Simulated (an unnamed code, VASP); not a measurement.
**CuO in VASP and in the unnamed code**

```
Cu O
1.0
     2.86017    0.00000    0.00000
     0.03881    2.85995    0.00000
     0.01738    0.01713    5.14160
Cu O
2 2
Direct
  0.00000 0.50000 0.00000
  0.50000 0.00000 0.50000
  0.99842 0.00167 0.74989
  0.00158 0.99833 0.25011
```

Alike in both runs: task single point; functional LDA; k mesh 9 × 9 × 5; occupations fermi-dirac, width 0.05 eV; no spin polarisation.

|  | VASP | unnamed code |
| --- | --- | --- |
| version | VASP 6.6.1 | unnamed code |
| potentials or method | VASP PAW LDA potentials, release 64 (Cu, O) | unnamed-code PAW |
| plane-wave cutoff (eV) | 520 | 420 |
| valence electrons in the cell | 34 | 50 |

|  | VASP | unnamed code | unnamed code less VASP |
| --- | --- | --- | --- |
| gap on the k mesh at the Fermi level (eV) | none | none | - |
| pressure (GPa) | -4.3 | -5.2 | -0.94 |
| traceless stress, the component that is largest in VASP (GPa) | -2.74 | -3.11 | -0.372 |
| rms of the force components (eV/Å) | 0.006 | 0.006 | -0.0002 |

LDA's correlation is that of Perdew and Zunger in VASP and of Perdew and Wang (1992) in the unnamed code. Atom by atom the forces differ by 0.001 eV/Å (rms over components). A gap of «none» marks a metal or a gap that the smearing closes. VASP's potentials hold 34 valence electrons a cell and the unnamed code's 50, so a difference there can come from the potentials and not from the codes.

Time and hardware:

- unnamed code: 6.2 s of wall time on 2 threads of an Arm Neoverse V2, started by `dft run input.yaml --threads 2 --pin off --max-ram 5632MiB --backend cpu --events-out ev --progress --plain --runs-dir out`.

Each run was timed once on a shared host, so it is rough. A run may also have computed things that aren't shown. The unnamed code was a development build. These times show the scale of the cost.
